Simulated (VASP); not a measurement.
# InAs in VASP: further runs

The runs below take InAs through single point, with PBE+D3(BJ).

Program: VASP 6.6.1. These are calculated values, not measurements. Logs are shortened: lines on timing, memory, paths and dates and some standing lists are left out, and cuts for length are marked.

## 1. The cell of the first run

The cell holds a slab with vacuum, 4 atoms: a = 4.335 Å, b = 4.335 Å, c = 18.839 Å, α = 90.00°, β = 90.00°, γ = 120.00°.

## 2. Single point, PBE+D3(BJ) (layers slid over each other)

File INCAR:

```
SYSTEM = InAs
PREC = Accurate
ENCUT = 400
EDIFF = 1E-6
ISMEAR = 0
SIGMA = 0.05
LREAL = .FALSE.
LASPH = .TRUE.
NELM = 120
ALGO = Normal
ISIF = 2
LWAVE = .FALSE.
LCHARG = .FALSE.
LDIPOL = .TRUE.
IDIPOL = 3
DIPOL = 0.5 0.5 0.373
GGA = PE
IVDW = 12
NBANDS = 26
GGA_COMPAT = .FALSE.
NELMDL = -8
```

File KPOINTS:

```
Automatic mesh
0
G
  6 6 1
  0 0 0
```

File POSCAR:

```
InAs
1.0
    4.3353559979      0.0000000000      0.0000000000
   -2.1676779990      3.7545284287      0.0000000000
    0.0000000000      0.0000000000     18.8390615430
In As
2 2
Direct
    0.3333333333      0.6666666667      0.2744048986
    0.4444444444      0.5555555556      0.5068756488
    0.6666666667      0.3333333333      0.2388654015
    0.7777777778      0.2222222222      0.4713361518
```

Potentials or basis: VASP PAW PBE potentials, release 64 (In_d, As).

Started as:

```console
$ cat potpaw_PBE.64/In_d/POTCAR potpaw_PBE.64/As/POTCAR > POTCAR
$ mpirun -np 1 vasp_std > vasp.out
```

OUTCAR:

```text
SYSTEM = InAs
   PREC = Accurate
   ENCUT = 400
   EDIFF = 1E-6
   ISMEAR = 0
   LREAL = .FALSE.
   LASPH = .TRUE.
   NELM = 120
   ISIF = 2
   GGA = PE
   IVDW = 12
   NELMDL = -8
 IVDW          = 12

 ion  position               nearest neighbor table
   1  0.333  0.667  0.274-   3 2.59   3 2.59   3 2.59
   2  0.444  0.556  0.507-   4 2.59   4 2.59   4 2.59
   3  0.667  0.333  0.239-   1 2.59   1 2.59   1 2.59
   4  0.778  0.222  0.471-   2 2.59   2 2.59   2 2.59

  LATTYP: Found a hexagonal cell.
 ALAT       =     4.3353559979
 C/A-ratio  =     4.3454474216

  Lattice vectors:

 A1 = (   4.3353559979,   0.0000000000,   0.0000000000)
 A2 = (  -2.1676779990,   3.7545284287,   0.0000000000)
 A3 = (   0.0000000000,   0.0000000000,  18.8390615430)

Analysis of symmetry for initial positions (statically):
=====================================================================
 Subroutine PRICEL returns:
 Original cell was already a primitive cell.

 Routine SETGRP: Setting up the symmetry group for a
 hexagonal supercell.

 Subroutine GETGRP returns: Found  2 space group operations
 (whereof  2 operations were pure point group operations)
 out of a pool of 24 trial point group operations.

The static configuration has the point symmetry C_1h.

Analysis of symmetry for dynamics (positions and initial velocities):
=====================================================================
 Subroutine PRICEL returns:
 Original cell was already a primitive cell.

 Routine SETGRP: Setting up the symmetry group for a
 hexagonal supercell.

 Subroutine GETGRP returns: Found  2 space group operations
 (whereof  2 operations were pure point group operations)
 out of a pool of 24 trial point group operations.

The dynamic configuration has the point symmetry C_1h.

 Subroutine INISYM returns: Found  2 space group operations
 (whereof  2 operations are pure point group operations),
 and found     1 'primitive' translations

----------------------------------------------------------------------------------------

                                     Primitive cell

  volume of cell :     306.6475

  direct lattice vectors                    reciprocal lattice vectors
     4.335355998  0.000000000  0.000000000     0.230661565  0.133172517  0.000000000
    -2.167677999  3.754528429  0.000000000     0.000000000  0.266345033  0.000000000
     0.000000000  0.000000000 18.839061543     0.000000000  0.000000000  0.053081200
[... 80 lines left out ...]
   IBRION =     -1    ionic relax: 0-MD 1-quasi-New 2-CG
   NFREE  =      0    steps in history (QN), initial steepest desc. (CG)
   ISIF   =      2    stress and relaxation
   ISYM   =      2    0-nonsym 1-usesym 2-fastsym
   POTIM  = 0.5000    time-step for ionic-motion
   TEBEG  =    0.0;   TEEND  =   0.0 temperature during run
   PSTRESS=    0.0 pullay stress
   NELECT =      36.0000    total number of electrons
   NUPDOWN=      -1.0000    fix difference up-down
   EMIN   =  10.00;   EMAX   =-10.00  energy-range for DOS
   EFERMI =   0.00;   METHOD = LEGACY
   ISMEAR =     0;   SIGMA  =   0.05  broadening in eV -4-tet -1-fermi 0-gaus
   EFERMI_NEDOS =   21; number of points for ismear=-14 and -15
   IALGO  =     38    algorithm
   IMIX   =      4    mixing-type and parameters
     AMIX     =   0.40;   BMIX     =  1.00
     AMIX_MAG =   1.60;   BMIX_MAG =  1.00
  volume/ion in A,a.u.               =      76.66       517.34
  Fermi-wavevector in a.u.,A,eV,Ry     =   0.801609  1.514821  8.742788  0.642577
  Thomas-Fermi vector in A             =   1.909128
   LORBIT       =      0    0 simple, 1 ext, 2 COOP (PROOUT), +10 PAW based schemes
   GGA     = PE    functional components
   LHFCALC =     F    Hartree Fock is set to
   AEXX    =    0.0000 exact exchange contribution
   IVDW    =    12    specifies the selected vdW correction
   LEPSILON=     F    determine dielectric tensor
   LRPA    =     F    only Hartree local field effects (RPA)
 non-spin polarized calculation
 Gauss-broadening in eV      SIGMA  =   0.05
  energy-cutoff  :      400.00
  volume of cell :      306.65
 maximum number of plane-waves:      5613
   NGX = 15   NGY = 15   NGZ = 61

 number of electron      36.0000002 magnetization

 dipolmoment           0.000000      0.000000     -0.148434 electrons x Angstroem

 Free energy of the ion-electron system (eV)
  ---------------------------------------------------
  ext. energy  EPLUGINS =         0.00000000
  ---------------------------------------------------
  free energy    TOTEN  =       -13.80433040 eV

  energy without entropy =      -13.80376313  energy(sigma->0) =      -13.80404677

 E-fermi :  -1.2804     XC(G=0):  -4.1586

 val. band max:       -1.3447211138   @ k =   0.3333   0.3333   0.0000
 cond. band min:      -1.2281244555   @ k =   0.0000   0.0000   0.0000
 fundamental gap:      0.1165966583
 Fermi energy:        -1.2804055886

 k-point     1 :       0.0000    0.0000    0.0000
  band No.  band energies     occupation
      1     -16.2163      2.00000
      2     -16.1040      2.00000
      3     -16.1023      2.00000
      4     -16.0196      2.00000
      5     -16.0164      2.00000
      6     -15.4977      2.00000
[... 366 lines left out ...]
     25       4.3425      0.00000
     26       5.1833      0.00000

------------------------ aborting loop because EDIFF is reached ----------------------------------------

 vacuum level on the upper side and lower side of the slab       (xc-potential included)        -0.805         0.791

 Edisp (eV)   -0.73663

 E8    (eV) :    -0.3513

  FORCE on cell =-STRESS in cart. coord.  units (eV):
  Direction    XX          YY          ZZ          XY          YZ          ZX
  --------------------------------------------------------------------------------------
  -------------------------------------------------------------------------------------
  Total      -0.01094    -0.09358    -0.22060    -0.07157    -0.12586     0.21800
  in kB      -0.05716    -0.48894    -1.15258    -0.37393    -0.65760     1.13899
  external pressure =       -0.57 kB  Pullay stress =        0.00 kB

 VOLUME and BASIS-vectors are now :
 -----------------------------------------------------------------------------
  energy-cutoff  :      400.00
  volume of cell :      306.65
      direct lattice vectors                 reciprocal lattice vectors
     4.335355998  0.000000000  0.000000000     0.230661565  0.133172517  0.000000000
    -2.167677999  3.754528429  0.000000000     0.000000000  0.266345033  0.000000000
     0.000000000  0.000000000 18.839061543     0.000000000  0.000000000  0.053081200

 POSITION                                       TOTAL-FORCE (eV/Angst)
 -----------------------------------------------------------------------------------
     -0.00000      2.50302      5.16953         0.004159     -0.002401      0.099240
      0.72256      2.08585      9.54906        -0.007427      0.004288      0.046485
      2.16768      1.25151      4.50000        -0.054658      0.031557     -0.037935
      2.89024      0.83434      8.87953         0.057927     -0.033444     -0.107790
 -----------------------------------------------------------------------------------
    total drift:                                0.000103     -0.000059     -0.000338

  FREE ENERGIE OF THE ION-ELECTRON SYSTEM (eV)
  ---------------------------------------------------
  free  energy   TOTEN  =       -14.5409569774 eV

  energy  without entropy=      -14.5403897112  energy(sigma->0) =      -14.54067334

 vacuum level on the upper side and lower side of the slab         2.424         4.072
```

OSZICAR:

```text
N       E                     dE             d eps       ncg     rms          rms(c)
DAV:   1     0.250489412131E+03    0.25049E+03   -0.13131E+04   724   0.949E+02
DAV:   2     0.937401042790E+01   -0.24112E+03   -0.23631E+03   774   0.267E+02
DAV:   3    -0.138478476749E+02   -0.23222E+02   -0.23105E+02   852   0.110E+02
[... 17 lines left out ...]
DAV:  21    -0.138042933459E+02   -0.73703E-04   -0.31381E-06   666   0.532E-03    0.168E-03
DAV:  22    -0.138043158593E+02   -0.22513E-04   -0.10496E-06   660   0.495E-03    0.687E-04
DAV:  23    -0.138043248460E+02   -0.89866E-05   -0.36064E-07   522   0.197E-03    0.466E-04
DAV:  24    -0.138043297554E+02   -0.49094E-05   -0.33451E-07   532   0.164E-03    0.257E-04
DAV:  25    -0.138043304008E+02   -0.64539E-06   -0.41685E-08   574   0.111E-03
   1 F= -.14540957E+02 E0= -.14540673E+02  d E =-.567266E-03
```

stdout:

```text
POSCAR found type information on POSCAR InAs
 POSCAR found :  2 types and       4 ions
 scaLAPACK will be used
 LDA part: xc-table for (Slater+PW92), standard interpolation
 POSCAR, INCAR and KPOINTS ok, starting setup
 FFT: planning ... GRIDC
 FFT: planning ... GRID_SOFT
 FFT: planning ... GRID
 WAVECAR not read
 entering main loop
```

It took 2.2 min on 1 thread of Intel Xeon 8481C, shared host; peak memory 0.33 GiB.

Results:

```yaml
Free_energy: -14.5410 eV
Largest_force: 0.127 eV/Å
Band_gap_on_the_k_mesh: 0.12 eV (least direct gap 0.17 eV)
Dispersion_energy_per_atom: -0.184 eV
```

Forces in eV/Å, atoms in the order of the input:
```
In   0.004 -0.002  0.099
In  -0.007  0.004  0.046
As  -0.055  0.032 -0.038
As   0.058 -0.033 -0.108
```

Caveat: the cell differs from its parent crystal (layers slid over each other); semilocal functionals underestimate gaps, and a narrow one can read as zero; spin-orbit coupling is left out, which moves the levels of the heavy elements.

## 3. Single point, PBE+D3(BJ) (layers slid over each other)

File INCAR:

```
  PREC = Accurate
  ENCUT = 400
  EDIFF = 1E-6
  ISMEAR = 0
  SIGMA = 0.05
  LREAL = F
  LASPH = T
  NELM = 120
  ALGO = Normal
  ISIF = 2
  LWAVE = F
  LCHARG = F
  LDIPOL = T
  IDIPOL = 3
  DIPOL = 0.5 0.5 0.373
  GGA = PE
  IVDW = 12
  NBANDS = 26
  GGA_COMPAT = F
  NELMDL = -8
```

File KPOINTS:

```
Automatic mesh
0
Gamma
  6 6 1
```

File POSCAR:

```
InAs
1.0
    4.3353559979      0.0000000000      0.0000000000
   -2.1676779990      3.7545284287      0.0000000000
    0.0000000000      0.0000000000     18.8390615430
In As
2 2
Direct
    0.3333333333      0.6666666667      0.2744048986
    0.1111111111      0.8888888889      0.5068756488
    0.6666666667      0.3333333333      0.2388654015
    0.4444444444      0.5555555556      0.4713361518
```

Potentials or basis: VASP PAW PBE potentials, release 64 (In_d, As).

Started as:

```console
$ cat potpaw_PBE.64/In_d/POTCAR potpaw_PBE.64/As/POTCAR > POTCAR
$ mpirun -np 1 vasp_std > vasp.out
```

Wall time 2 min (1 thread of Intel Xeon 8481C, shared host); peak memory 0.34 GiB.

Results (log left out):

```yaml
Free_energy: -14.6347 eV
Largest_force: 0.280 eV/Å
Band_gap_on_the_k_mesh: 0.07 eV
Dispersion_energy_per_atom: -0.184 eV
```

Forces in eV/Å, atoms in the order of the input:
```
In   0.024 -0.014  0.279
In   0.032 -0.019 -0.050
As   0.049 -0.028 -0.039
As  -0.106  0.061 -0.190
```

Levels at points of the mesh, in eV from the valence-band top:
| k point | band 14 | band 15 | band 16 | band 17 | band 18 | band 19 | band 20 | band 21 | band 22 | band 23 |
| --- | --- | --- | --- | --- | --- | --- | --- | --- | --- | --- |
| (0.00, 0.00, 0.00) | -2.15 | -0.91 | -0.91 | 0.00 | 0.00 | 0.07 | 0.86 | 2.26 | 4.00 | 4.08 |
| (0.50, 0.00, 0.00) | -5.02 | -2.14 | -1.59 | -1.23 | -0.42 | 0.85 | 1.59 | 2.02 | 2.84 | 4.93 |
| (0.50, 0.50, 0.00) | -5.02 | -2.14 | -1.48 | -1.23 | -0.54 | 0.68 | 1.79 | 2.01 | 2.92 | 4.88 |

Caveat: the cell differs from its parent crystal (layers slid over each other); semilocal functionals underestimate gaps, and a narrow one can read as zero; spin-orbit coupling is left out, which moves the levels of the heavy elements.
